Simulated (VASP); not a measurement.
Wanted: the native input for a VASP 6.6.1 run.

```
Task                   : single point
Functional             : PBEsol
Potentials or basis    : VASP PAW PBE potentials, release 64 (S, Li_sv)
Cutoff                 : 520 eV
k mesh                 : 2 × 2 × 2
Occupations            : fermi-dirac, width 0.069 eV
Spin                   : no spin polarisation
Dipole correction      : no
Further INCAR settings : LREAL = Auto; ALGO = Normal; EDIFF = 1e-07; NBANDS = 66
```

The structure of Li2S lies in POSCAR:

```
Li2S
1.0
    0.0000000000      5.6905884330      5.6905884330
    5.6905884330      0.0000000000      5.6905884330
    5.6905884330      5.6905884330      0.0000000000
S Li
8 16
Direct
    0.0097510127     -0.0047945833     -0.0022902728
   -0.0000349700      0.0052075458      0.4995938528
   -0.0049129366      0.4905168478      0.0036178157
    0.0183985367      0.5163366732      0.4895779290
    0.5148216278     -0.0270936832      0.0137906652
    0.4876412225      0.0167758574      0.4835801310
    0.4834647651      0.4973504996      0.0117307728
    0.5093973205      0.5091644799      0.4858783116
    0.1392914827      0.0935832043      0.1254697134
    0.3707817785      0.3917857575      0.3895735083
    0.1534693662      0.0830302535      0.6047754183
    0.3958500121      0.3638935629      0.8535622559
    0.1392582699      0.6363755774      0.1282216257
    0.3680615853      0.8754324897      0.3871467821
    0.1362627098      0.6284893104      0.6212276712
    0.3859965495      0.8716707522      0.8704434626
    0.6274602428      0.1364883455      0.1268555982
    0.8767385937      0.3790853135      0.3759367814
    0.5887428057      0.1282591438      0.6419397648
    0.9164404633      0.3711265583      0.8585181581
    0.5811758378      0.6292921272      0.1084062760
    0.8573763605      0.8889226588      0.3469917080
    0.6103823956      0.6079844010      0.6352859713
    0.8384017850      0.8940740593      0.8915918907
```

These files were run (other wordings do the same):

INCAR

```
ALGO = Normal
EDIFF = 1E-7
ENCUT = 520
GGA = PS
ISIF = 2
ISMEAR = -1
LASPH = T
LCHARG = F
LREAL = Auto
LWAVE = F
NBANDS = 66
NELM = 100
PREC = Accurate
SIGMA = 0.069
```

KPOINTS

```
k-points
0
Gamma
  2 2 2
```

Potentials or basis: VASP PAW PBE potentials, release 64 (S, Li_sv).

Launch:

```bash
$ cat potpaw_PBE.64/S/POTCAR potpaw_PBE.64/Li_sv/POTCAR > POTCAR
$ mpirun -np 1 vasp_std > vasp.out
```

It gave:

| Quantity | Value |
| --- | --- |
| Largest force | 1.561 eV/Å |
| Band gap on the k mesh | 2.67 eV |

Caveat: the k points lie up to 0.48 Å⁻¹ apart; the atoms stand as in a frame of molecular dynamics; the structure was generated, so it needn't be the stable form of Li2S; the PAW data sets were made with another functional, which shifts forces and pressure a little.

Run time: 3.1 min on 1 thread of Intel(R) Xeon(R) 6975P-C (Granite Rapids), on a shared host, peak memory 0.5 GiB.
